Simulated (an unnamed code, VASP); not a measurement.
One calculation of Ge, two programs

File INCAR:

```
  PREC = Accurate
  ENCUT = 600
  EDIFF = 1E-6
  ISMEAR = 0
  SIGMA = 0.1
  LREAL = False
  LASPH = True
  NELM = 80
  ALGO = Normal
  ISIF = 3
  LWAVE = False
  LCHARG = False
  GGA = PE
  IBRION = 2
  NSW = 90
  EDIFFG = -0.04
```

Contents of KPOINTS:

```
regular mesh
0
Gamma
  6 6 4
```

The input POSCAR:

```
Ge
1.0
    3.1077807300     -1.7511398100      0.0000000000
    3.1077807300      1.7511398100      0.0000000000
   -0.1288232000      0.0000000000      4.3330201000
Ge
3
Direct
    0.3176870000      0.3176870000      0.6840320200
    0.6823130000      0.6823130000      0.3159679800
    0.0000000000      0.0000000000      0.0000000000
```

Input for the unnamed code:

```yaml
crystal:
  lattice:
    - [3.10778073, -1.75113981, 0.0]
    - [3.10778073, 1.75113981, 0.0]
    - [-0.1288232, 0.0, 4.3330201]
  atoms:
    - { symbol: Ge, position: [0.317687, 0.317687, 0.68403202] }
    - { symbol: Ge, position: [0.682313, 0.682313, 0.31596798] }
    - { symbol: Ge, position: [0.0, 0.0, 0.0] }
basis:
  ecutwfc: 420
kpoints:
  mp_grid: { grid: [6, 6, 4] }
hamiltonian:
  xc: pbe
scf:
  occupations: { method: gaussian, width: 0.1 }
  lower_state_search: "off"
output:
  forces: true
  stress: true
  eigenvalues: true
relax:
  adjacent_minimum: "off"
  f_tol: 0.04
  max_steps: 70
  cell: { stress_tol: 0.4 }
```

Alike in both runs: task relaxation of cell and atoms; functional PBE; k mesh 6 × 6 × 4; occupations gaussian, width 0.1 eV; no spin polarisation.

|  | VASP | unnamed code |
| --- | --- | --- |
| version | VASP 6.6.1 | unnamed code |
| potentials or method | VASP PAW PBE potentials, release 64 (Ge_d) | scalar-relativistic, plane waves, PAW |
| plane-wave cutoff (eV) | 600 | 420 |
| valence electrons in the cell | 42 | 42 |

VASP gave:

```
gap on the k mesh at the Fermi level, each at its own relaxed structure (eV)  : none
relaxed volume (Å³/atom)                                                      : 19.82
relaxed length of the cell vector where the two differ most in proportion (Å) : 3.820
```

Which values does the unnamed code return?

gap on the k mesh at the Fermi level, each at its own relaxed structure (eV): none; relaxed volume (Å³/atom): 19.86; relaxed length of the cell vector where the two differ most in proportion (Å): 3.825.

A gap of «none» marks a metal or a gap that the smearing closes.

The k mesh is coarse, so the values compare programs but aren't converged. Noted on VASP's run: the volume moved by over 15 %.

Cost of the runs:

- unnamed code: 60 s of wall time on 1 thread of an AMD EPYC (Zen 3), started by `dft run input.yaml --threads 1 --pin off --max-ram 2560MiB --backend cpu --events-out ev --progress --plain --runs-dir out`.

Each time is that of a single run on a host shared with other jobs, which can slow it. The unnamed code's time covers its whole relaxation, of 9 steps. The unnamed code was a development build. These times show the scale of the cost.
